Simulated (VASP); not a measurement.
# Ag2BrCl (P1) in VASP: notebook

Runs on Ag2BrCl. Level: PBE. Tasks: single point.

All numbers are computed with VASP 6.6.1; they aren't measurements. Logs are shortened: lines on timing, memory, paths and dates and some standing lists are left out, and cuts for length are marked.

## Step 1: The cell of the first run

The typed cell holds 4 atoms: a = 3.986 Å, b = 3.985 Å, c = 5.836 Å, α = 90.33°, β = 88.37°, γ = 89.12°.

## Step 2: Single point, PBE

Input file INCAR:

```
  PREC = Accurate
  ENCUT = 400
  EDIFF = 1E-6
  ISMEAR = 0
  SIGMA = 0.1
  LREAL = False
  LASPH = True
  NELM = 120
  ALGO = Normal
  ISIF = 2
  LWAVE = False
  LCHARG = False
  GGA = PE
  NBANDS = 26
  GGA_COMPAT = False
```

Input file KPOINTS:

```
Automatic mesh
0
Gamma
  4 4 3
```

Input file POSCAR:

```
Ag2BrCl
1.0
   -2.7962330000      0.0576160000      2.8395240000
    2.7960830000     -0.0119790000      2.8393740000
   -0.0695950000      5.8351230000      0.0456370000
Cl Br Ag
1 1 2
Direct
    0.0218630127     -0.0005203909      0.5176071022
    0.5042821805      0.5314392884      0.0384062837
    0.9824821736      0.0235458815      0.0119141213
    0.4955434977      0.5107221065      0.5093515091
```

Potentials or basis: VASP PAW PBE potentials, release 64 (Cl, Br, Ag).

Started as:

```console
> cat potpaw_PBE.64/Cl/POTCAR potpaw_PBE.64/Br/POTCAR potpaw_PBE.64/Ag/POTCAR > POTCAR
> mpirun -np 1 vasp_std > vasp.out
```

OUTCAR:

```text
PREC = Accurate
   ENCUT = 400
   EDIFF = 1E-6
   ISMEAR = 0
   LREAL = False
   LASPH = True
   NELM = 120
   ISIF = 2
   GGA = PE

 ion  position               nearest neighbor table
   1  0.022  0.999  0.518-   4 2.69   4 2.80   3 2.89   4 2.89   4 2.90   3 2.96
   2  0.504  0.531  0.038-   4 2.75   3 2.76   3 2.76   3 2.84   3 2.93   4 3.09
   3  0.982  0.024  0.012-   2 2.76   2 2.76   2 2.84   1 2.89   2 2.93   1 2.96
   4  0.496  0.511  0.509-   1 2.69   2 2.75   1 2.80   1 2.89   1 2.90   2 3.09

  LATTYP: Found a triclinic cell.
 ALAT       =    10.6934135906
 B/A-ratio  =     0.3726598065
 C/A-ratio  =     1.1633157457
 COS(alpha) =     0.0005354307
 COS(beta)  =     0.6467290940
 COS(gamma) =     0.7427765330

  Lattice vectors:

 A1 = (   8.4579940000,  -5.9166970000,   2.7935870000)
 A2 = (   2.7960830000,  -0.0119790000,   2.8393740000)
 A3 = (   2.9354230000, -11.7278620000,  -2.9307980000)

Analysis of symmetry for initial positions (statically):
=====================================================================
 Subroutine PRICEL returns:
 Original cell was already a primitive cell.

 Routine SETGRP: Setting up the symmetry group for a
 triclinic supercell.

 Subroutine GETGRP returns: Found  1 space group operations
 (whereof  1 operations were pure point group operations)
 out of a pool of  2 trial point group operations.

The static configuration has the point symmetry C_1 .

Analysis of symmetry for dynamics (positions and initial velocities):
=====================================================================
 Subroutine PRICEL returns:
 Original cell was already a primitive cell.

 Routine SETGRP: Setting up the symmetry group for a
 triclinic supercell.

 Subroutine GETGRP returns: Found  1 space group operations
 (whereof  1 operations were pure point group operations)
 out of a pool of  2 trial point group operations.

The dynamic configuration has the point symmetry C_1 .

 Subroutine INISYM returns: Found  1 space group operations
 (whereof  1 operations are pure point group operations),
 and found     1 'primitive' translations

----------------------------------------------------------------------------------------

                                     Primitive cell

  volume of cell :      92.6369

  direct lattice vectors                    reciprocal lattice vectors
[... 89 lines left out ...]
   ENCUT  =  400.0 eV  29.40 Ry    5.42 a.u.   6.50  6.50  9.52*2*pi/ulx,y,z
   NELM   =    120;   NELMIN=  2; NELMDL= -5     # of ELM steps
   EDIFF  = 0.1E-05   stopping-criterion for ELM
   LREAL  =      F    real-space projection
   EDIFFG = 0.1E-04   stopping-criterion for IOM
   NSW    =      0    number of steps for IOM
   IBRION =     -1    ionic relax: 0-MD 1-quasi-New 2-CG
   NFREE  =      0    steps in history (QN), initial steepest desc. (CG)
   ISIF   =      2    stress and relaxation
   ISYM   =      2    0-nonsym 1-usesym 2-fastsym
   POTIM  = 0.5000    time-step for ionic-motion
   TEBEG  =    0.0;   TEEND  =   0.0 temperature during run
   PSTRESS=    0.0 pullay stress
   NELECT =      36.0000    total number of electrons
   NUPDOWN=      -1.0000    fix difference up-down
   EMIN   =  10.00;   EMAX   =-10.00  energy-range for DOS
   EFERMI =   0.00;   METHOD = LEGACY
   ISMEAR =     0;   SIGMA  =   0.10  broadening in eV -4-tet -1-fermi 0-gaus
   EFERMI_NEDOS =   21; number of points for ismear=-14 and -15
   IALGO  =     38    algorithm
   IMIX   =      4    mixing-type and parameters
     AMIX     =   0.40;   BMIX     =  1.00
     AMIX_MAG =   1.60;   BMIX_MAG =  1.00
  volume/ion in A,a.u.               =      23.16       156.29
  Fermi-wavevector in a.u.,A,eV,Ry     =   1.194669  2.257597 19.418703  1.427234
  Thomas-Fermi vector in A             =   2.330654
   LORBIT       =      0    0 simple, 1 ext, 2 COOP (PROOUT), +10 PAW based schemes
   GGA     = PE    functional components
   LHFCALC =     F    Hartree Fock is set to
   AEXX    =    0.0000 exact exchange contribution
   IVDW    =     0    specifies the selected vdW correction
   LEPSILON=     F    determine dielectric tensor
   LRPA    =     F    only Hartree local field effects (RPA)
 non-spin polarized calculation
 Gauss-broadening in eV      SIGMA  =   0.10
  energy-cutoff  :      400.00
  volume of cell :       92.64
 maximum number of plane-waves:      1707
 NGX is ok and might be reduce to    28
   NGX = 13   NGY = 13   NGZ = 19

 number of electron      36.0000000 magnetization

 Free energy of the ion-electron system (eV)
  ---------------------------------------------------
  ext. energy  EPLUGINS =         0.00000000
  ---------------------------------------------------
  free energy    TOTEN  =       -10.31176598 eV

  energy without entropy =      -10.31176248  energy(sigma->0) =      -10.31176423

 E-fermi :   3.9039     XC(G=0):  -9.7474

 val. band max:        3.6326774245   @ k =   0.5000  -0.0000   0.3333
 cond. band min:       4.1597085422   @ k =   0.0000   0.0000   0.0000
 fundamental gap:      0.5270311177
 Fermi energy:         3.9038863422

 k-point     1 :       0.0000    0.0000    0.0000
  band No.  band energies     occupation
      1     -11.6090      2.00000
      2     -11.1382      2.00000
      3      -0.7426      2.00000
      4       0.2807      2.00000
      5       0.4104      2.00000
      6       0.5505      2.00000
[... 685 lines left out ...]
     25      11.6424      0.00000
     26      11.9031      0.00000

 [... further k-points ...]

------------------------ aborting loop because EDIFF is reached ----------------------------------------

  FORCE on cell =-STRESS in cart. coord.  units (eV):
  Direction    XX          YY          ZZ          XY          YZ          ZX
  --------------------------------------------------------------------------------------
  -------------------------------------------------------------------------------------
  Total        0.8954649      0.2924052      0.6443922      0.1461280     -0.1011548      0.0349657
  in kB       15.4872799      5.0572173     11.1449164      2.5273195     -1.7494960      0.6047398
  external PRESSURE =      10.5631379 kB  Pullay stress =       0.0000000 kB

 VOLUME and BASIS-vectors are now :
 -----------------------------------------------------------------------------
  energy-cutoff  :      400.00
  volume of cell :       92.64
      direct lattice vectors                 reciprocal lattice vectors
    -2.796233000  0.057616000  2.839524000    -0.178855755 -0.003510600  0.176113990
     2.796083000 -0.011979000  2.839374000     0.178830918  0.000755692  0.176089153
    -0.069595000  5.835123000  0.045637000     0.002133146  0.171412208 -0.001377454

 POSITION                                       TOTAL-FORCE (eV/Angst)
 -----------------------------------------------------------------------------------
      2.69747      3.00959      2.92360         0.181844      0.165749     -0.005628
      0.07319      0.24679      2.94263         0.019780     -0.342581     -0.155114
     -2.68224      0.12585      2.85718        -0.085052     -0.048241      0.147869
      0.00692      2.99456      2.88048        -0.116572      0.225073      0.012873
 -----------------------------------------------------------------------------------
    total drift:                                0.000177     -0.000085     -0.000288

  FREE ENERGIE OF THE ION-ELECTRON SYSTEM (eV)
  ---------------------------------------------------
  free  energy   TOTEN  =       -10.3117659817 eV

  energy  without entropy=      -10.3117624810  energy(sigma->0) =      -10.31176423
```

stdout:

```text
POSCAR found type information on POSCAR ClBrAg
 POSCAR found :  3 types and       4 ions
 scaLAPACK will be used
 LDA part: xc-table for (Slater+PW92), standard interpolation
 POSCAR, INCAR and KPOINTS ok, starting setup
 FFT: planning ... GRIDC
 FFT: planning ... GRID_SOFT
 FFT: planning ... GRID
 WAVECAR not read
 entering main loop
```

It took 78 s on 1 thread of Intel Xeon 8259CL, shared host; peak memory 0.19 GiB.

Results:

```
Free energy            : -10.3118 eV
Pressure               : 1.1 GPa
Largest force          : 0.377 eV/Å
Band gap on the k mesh : 0.53 eV
```

Forces in eV/Å, atoms in the order of the input:
```
Cl   0.182  0.166 -0.006
Br   0.020 -0.343 -0.155
Ag  -0.085 -0.048  0.148
Ag  -0.117  0.225  0.013
```

Caveat: semilocal functionals underestimate gaps, and a narrow one can read as zero.

## Step 3: Single point, PBE

Input file INCAR:

```
PREC     = Accurate       # precision mode
ENCUT    = 400            # plane-wave cutoff, eV
EDIFF    = 1E-6           # SCF threshold, eV
ISMEAR   = 0              # smearing method
SIGMA    = 0.1            # smearing width, eV
LREAL    = False          # projectors in reciprocal space
LASPH    = True           # aspherical terms in the spheres
NELM     = 120            # most SCF steps
ALGO     = Normal         # electronic algorithm
ISIF     = 2              # what is computed and relaxed
LWAVE    = False          # write WAVECAR
LCHARG   = False          # write CHGCAR
GGA      = PE             # functional
NBANDS   = 26             # bands
GGA_COMPAT= False
```

Input file KPOINTS:

```
regular mesh
0
Gamma
  4 4 3
```

Input file POSCAR:

```
Ag2BrCl
1.0
   -2.7962330000      0.0576160000      2.8395240000
    2.7960830000     -0.0119790000      2.8393740000
   -0.0695950000      5.8351230000      0.0456370000
Cl Br Ag
1 1 2
Direct
    0.0069145533      0.0076986581      0.5195256095
    0.5049329442      0.5205684041      0.0339723211
    0.9861962557      0.0310348181      0.0100928605
    0.4919636682      0.5039064422      0.5120079417
```

Potentials or basis: VASP PAW PBE potentials, release 64 (Cl, Br, Ag).

Started as:

```console
> cat potpaw_PBE.64/Cl/POTCAR potpaw_PBE.64/Br/POTCAR potpaw_PBE.64/Ag/POTCAR > POTCAR
> mpirun -np 1 vasp_std > vasp.out
```

Wall time 78 s (1 thread of Intel Xeon 8259CL, shared host); peak memory 0.19 GiB.

Results (log left out):

```yaml
Free_energy: -10.3323 eV
Pressure: 0.9 GPa
Largest_force: 0.289 eV/Å
Band_gap_on_the_k_mesh: 0.52 eV
```

Forces in eV/Å, atoms in the order of the input:
```
Cl   0.047  0.102 -0.023
Br   0.179 -0.223 -0.044
Ag  -0.200 -0.027  0.038
Ag  -0.026  0.148  0.030
```

Stress tensor (GPa, compression positive):
```
 1.49  0.23  0.03
 0.23  0.21 -0.13
 0.03 -0.13  0.93
```

Levels at points of the mesh, in eV from the valence-band top:
```tsv
k point	band 15	band 16	band 17	band 18	band 19	band 20	band 21	band 22
(0.00, 0.00, 0.00)	-2.36	-2.19	-2.14	-2.02	0.52	1.80	7.37	8.20
(0.50, 0.00, 0.00)	-1.90	-1.74	-0.44	-0.06	4.33	5.01	5.24	5.58
(0.00, 0.50, 0.00)	-1.90	-1.72	-0.45	-0.07	4.34	5.02	5.25	5.58
(0.50, 0.50, 0.00)	-2.34	-2.32	-2.28	-2.26	1.58	1.92	7.12	7.21
```

Caveat: semilocal functionals underestimate gaps, and a narrow one can read as zero. A k mesh can miss the band edges.

## Step 4: Single point, PBE

Input file INCAR:

```
PREC = Accurate
ENCUT = 400
EDIFF = 1E-6
ISMEAR = 0
SIGMA = 0.1
LREAL = F
LASPH = T
NELM = 120
ALGO = Normal
ISIF = 2
LWAVE = F
LCHARG = T
GGA = PE
LELF = T
LVHAR = T
NBANDS = 26
GGA_COMPAT = F
```

Input file KPOINTS:

```
Automatic mesh
0
Gamma
  4 4 3
```

Input file POSCAR:

```
Ag2BrCl
1.0
   -2.7962330000      0.0576160000      2.8395240000
    2.7960830000     -0.0119790000      2.8393740000
   -0.0695950000      5.8351230000      0.0456370000
Cl Br Ag
1 1 2
Direct
   -0.0107058905      0.0159874869      0.5210504294
    0.5072622284      0.5080534307      0.0260101718
    0.9934717469      0.0333656567      0.0046793905
    0.4870838991      0.5028584795      0.5178098072
```

Started as:

```console
> cat potpaw_PBE.64/Cl/POTCAR potpaw_PBE.64/Br/POTCAR potpaw_PBE.64/Ag/POTCAR > POTCAR
> mpirun -np 1 vasp_std > vasp.out
```

It took 74 s on 1 thread of Intel Xeon 8259CL, shared host; peak memory 0.19 GiB.

Results (log left out):

```yaml
Free_energy: -10.3341 eV
Pressure: 0.9 GPa
Largest_force: 0.317 eV/Å
Band_gap_on_the_k_mesh: 0.52 eV
```

Forces in eV/Å, atoms in the order of the input:
```
Cl  -0.071  0.003 -0.023
Br   0.311 -0.043  0.045
Ag  -0.282  0.013 -0.053
Ag   0.042  0.027  0.031
```

Stress tensor (GPa, compression positive):
```
 1.67  0.22 -0.04
 0.22  0.02 -0.08
-0.04 -0.08  0.91
```

Levels at points of the mesh, in eV from the valence-band top:
```csv
k point,band 15,band 16,band 17,band 18,band 19,band 20,band 21,band 22
"(0.00, 0.00, 0.00)",-2.39,-2.17,-2.14,-2.04,0.52,1.78,7.36,8.20
"(0.50, 0.00, 0.00)",-1.90,-1.83,-0.46,-0.08,4.33,5.01,5.25,5.62
"(0.00, 0.50, 0.00)",-1.90,-1.81,-0.45,-0.05,4.33,5.00,5.23,5.62
"(0.50, 0.50, 0.00)",-2.37,-2.32,-2.29,-2.26,1.58,1.90,7.12,7.24
```

Caveat: semilocal functionals underestimate gaps, and a narrow one can read as zero. A k mesh can miss the band edges.

## Step 5: The runs side by side

```csv
cell,gap on the mesh (eV),pressure (GPa),largest force (eV/Å)
"as given, atomic positions A",0.53,1.1,0.38
"as given, atomic positions B",0.52,0.9,0.29
"as given, atomic positions C",0.52,0.9,0.32
```

Alike in all rows: task single point; level PBE; potentials or basis VASP PAW PBE potentials, release 64 (Cl, Br, Ag); no spin polarisation; k mesh 4 × 4 × 3; cutoff (eV) 400; smearing gaussian 0.1 eV.

Caveats: semilocal functionals underestimate gaps, and a narrow one can read as zero.

Absolute energies hang on the potentials; compare differences alone.
